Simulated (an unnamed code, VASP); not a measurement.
**Na2Te2H in VASP and in the unnamed code**

The input INCAR:

```
SYSTEM = Na2Te2H
PREC = Accurate ; ENCUT = 500
EDIFF = 1E-7 ; ISMEAR = 0
SIGMA = 0.2 ; LREAL = .FALSE.
LASPH = .TRUE. ; NELM = 120
ALGO = Normal ; ISIF = 3
LWAVE = .FALSE. ; LCHARG = .FALSE.
GGA = PE ; IBRION = 2
NSW = 36 ; EDIFFG = -0.08
GGA_COMPAT = .FALSE. ; NELMIN = 4
```

File KPOINTS:

```
Automatic mesh
0
G
  3 3 4
  0 0 0
```

Contents of POSCAR:

```
Na2Te2H
1.0
    6.0784205100      0.0000000000      0.0000000000
    0.0000000000      6.0784205100      0.0000000000
    0.0000000000      0.0000000000      3.9015939900
Na Te H
2 2 1
Direct
    0.0000000000      0.5000000000      0.0000000000
    0.5000000000      0.0000000000      0.0000000000
    0.5000000000      0.5000000000      0.5000000000
    0.0000000000      0.0000000000      0.0000000000
    0.0000000000      0.0000000000      0.5000000000
```

Input for the unnamed code:

```yaml
crystal:
  lattice:
    - [6.07842051, 0.0, 0.0]
    - [0.0, 6.07842051, 0.0]
    - [0.0, 0.0, 3.90159399]
  atoms:
    - { symbol: Na, position: [0.0, 0.5, 0.0] }
    - { symbol: Na, position: [0.5, 0.0, 0.0] }
    - { symbol: Te, position: [0.5, 0.5, 0.5] }
    - { symbol: Te, position: [0.0, 0.0, 0.0] }
    - { symbol: H, position: [0.0, 0.0, 0.5] }
basis:
  ecutwfc: 420
kpoints:
  mp_grid: { grid: [3, 3, 4] }
hamiltonian:
  xc: pbe
scf:
  occupations: { method: gaussian, width: 0.2 }
  lower_state_search: "off"
output:
  forces: true
  stress: true
  eigenvalues: true
relax:
  adjacent_minimum: "off"
  f_tol: 0.08
  max_steps: 16
  cell: { stress_tol: 0.8 }
```

Alike in both runs: task relaxation of cell and atoms; functional PBE; k mesh 3 × 3 × 4; occupations gaussian, width 0.2 eV; no spin polarisation.

|  | VASP | unnamed code |
| --- | --- | --- |
| version | VASP 6.6.1 | unnamed code |
| potentials or method | VASP PAW PBE potentials, release 64 (Na_pv, Te, H) | scalar-relativistic, plane waves, PAW |
| plane-wave cutoff (eV) | 500 | 420 |
| valence electrons in the cell | 27 | 51 |

|  | VASP | unnamed code | unnamed code less VASP |
| --- | --- | --- | --- |
| gap on the k mesh at the Fermi level, each at its own relaxed structure (eV) | none | none | - |
| relaxed volume (Å³/atom) | 27.81 | 28.18 | +0.375 |
| relaxed length of the cell vector where the two differ most in proportion (Å) | 3.785 | 3.810 | +0.0249 |

A gap of «none» marks a metal or a gap that the smearing closes. VASP's potentials hold 27 valence electrons a cell and the unnamed code's 51, so a difference there can come from the potentials and not from the codes.

The k mesh is coarse, so the values compare programs but aren't converged. Neither program's run includes spin-orbit coupling.

How long it took:

- unnamed code: 9.7 s of wall time on 1 thread of an Arm Neoverse V1, started by `dft run input.yaml --threads 1 --pin off --max-ram 2560MiB --backend cpu --events-out ev --progress --plain --runs-dir out`.

Each time is that of a single run on a host shared with other jobs, which can slow it. The unnamed code's time covers its whole relaxation, of 3 steps. The unnamed code was a development build. These times show the scale of the cost.
